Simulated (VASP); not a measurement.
Here is a VASP 6.6.1 calculation.

File POSCAR:

```
C
1.0
    2.4562483219      0.0000000000      0.0000000000
    0.0000000000      4.2529223358      0.0000000000
   -0.1423110663      0.0000000000      7.1155533152
C
8
Direct
    0.5000081887      0.4166461020      0.7500696345
    0.4999918113      0.9166461020      0.2499303655
    0.4999918113      0.5833538980      0.2499303655
    0.5000081887      0.0833538980      0.7500696345
    0.0000081887      0.9166461020      0.7500696345
   -0.0000081887      0.4166461020      0.2499303655
   -0.0000081887      0.0833538980      0.2499303655
    0.0000081887      0.5833538980      0.7500696345
```

INCAR.step1

```
ALGO = Normal
EDIFF = 1E-4
ENCUT = 520
GGA = PE
ISMEAR = 0
LASPH = T
LCHARG = F
LREAL = F
LWAVE = T
NBANDS = 26
NELM = 60
PREC = Accurate
SIGMA = 0.1
```

The input INCAR.step2:

```
ALGO = Normal
EDIFF = 1E-7
ENCUT = 520
ISIF = 2
ISMEAR = 0
ISTART = 1
LASPH = T
LCHARG = F
LMIXTAU = T
LREAL = F
LWAVE = F
METAGGA = R2SCAN
NBANDS = 26
NELM = 60
PREC = Accurate
SIGMA = 0.1
```

File KPOINTS:

```
k-points
0
Gamma
  14 8 6
```

Potentials or basis: VASP PAW PBE potentials, release 64 (C).

Run with:

```sh
$ cat potpaw_PBE.64/C/POTCAR > POTCAR
$ cp INCAR.step1 INCAR
$ mpirun -np 1 vasp_std > vasp.out
$ cp INCAR.step2 INCAR
$ mpirun -np 1 vasp_std > vasp.out
```

Predict the largest force.

0.005 eV/Å.

What does it give for the pressure?

0.7 GPa.

Stress tensor (GPa, compression positive):
```
 1.14  0.00  0.09
 0.00  0.87  0.00
 0.09  0.00 -0.02
```

Caveat: the cell differs from its parent crystal (shear of c along a, cell held: -2.0 %, then relaxed in part); the PAW data sets were made with another functional, which shifts forces and pressure a little.

The r2SCAN single point behind this (8 atoms in its input) needed 17 min of wall time on one MPI rank of Intel Xeon 8259CL. The host was shared with other jobs, which can slow a run.
